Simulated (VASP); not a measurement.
Set up this calculation in VASP 6.6.1, as the native input.

```
Task                            : G0W0 quasiparticle levels
Functional                      : PBE
Potentials or basis             : VASP PAW PBE potentials, release 64 (Na_sv_GW, H_GW)
Cutoff                          : 500 eV
k mesh                          : 6 × 6 × 6
Occupations                     : gaussian, width 0.01 eV
Spin                            : no spin polarisation
Dipole correction               : no
GW scheme                       : G0W0
GW iterations                   : 1
Cutoff of the response function : 200
Frequency points                : 96
Empty bands                     : 204
Further INCAR settings          : ALGO = EVGW0; EDIFF = 1e-08; NBANDS = 209
```

NaH:

```
Na H
1.0
     0.00000    2.39751    2.39751
     2.39751    0.00000    2.39751
     2.39751    2.39751    0.00000
Na H
1 1
Direct
  0.00000 0.00000 0.00000
  0.50000 0.50000 0.50000
```

The input as run:

POSCAR

```
NaH
1.0
    0.0000000000      2.3975126473      2.3975126473
    2.3975126473      0.0000000000      2.3975126473
    2.3975126473      2.3975126473      0.0000000000
Na H
1 1
Direct
    0.0000000000      0.0000000000      0.0000000000
    0.5000000000      0.5000000000      0.5000000000
```

INCAR.step1

```
ALGO = Normal ; EDIFF = 1E-8
ENCUT = 500 ; GGA = PE
ISMEAR = 0 ; LASPH = True
LCHARG = False ; LREAL = False
LWAVE = True ; NELM = 100
PREC = Accurate ; SIGMA = 0.01
```

INCAR.step2

```
ALGO = Exact ; EDIFF = 1E-8
ENCUT = 500 ; GGA = PE
ISMEAR = 0 ; ISTART = 1
LASPH = True ; LCHARG = False
LOPTICS = True ; LREAL = False
LWAVE = True ; NBANDS = 209
NELM = 1 ; PREC = Accurate
SIGMA = 0.01
```

INCAR.step3

```
ALGO = EVGW0 ; EDIFF = 1E-8
ENCUT = 500 ; ENCUTGW = 200
GGA = PE ; ISMEAR = 0
ISTART = 1 ; LASPH = True
LCHARG = False ; LREAL = False
LWAVE = False ; NBANDS = 209
NBANDSGW = 13 ; NELMGW = 1
NOMEGA = 96 ; OMEGAMAX = 20
PREC = Accurate ; PRECFOCK = Fast
SIGMA = 0.01
```

KPOINTS

```
k-points
0
Gamma
  6 6 6
```

Potentials or basis: VASP PAW PBE potentials, release 64 (Na_sv_GW, H_GW).

The run is started by

```bash
$ cat potpaw_PBE.64/Na_sv_GW/POTCAR potpaw_PBE.64/H_GW/POTCAR > POTCAR
$ cp INCAR.step1 INCAR
$ mpirun -np 1 vasp_std > vasp.out
$ cp INCAR.step2 INCAR
$ mpirun -np 1 vasp_std > vasp.out
$ cp INCAR.step3 INCAR
$ mpirun -np 1 vasp_std > vasp.out
```

Results of the run:

```yaml
Quasiparticle_gap: 6.18 eV
Least_direct_quasiparticle_gap: 7.04 eV
Band_gap_of_the_starting_levels_on_the_mesh: 3.85 eV
Least_direct_gap_of_the_starting_levels_on_the_mesh: 4.68 eV
```

Caveat: the k points lie up to 0.38 Å⁻¹ apart; bands, screening cutoff and mesh are small and nothing is extrapolated, so the quasiparticle values aren't converged.

It took 6.3 min on 1 thread of Intel(R) Xeon(R) 6975P-C (Granite Rapids), on a shared host, peak memory 0.93 GiB.
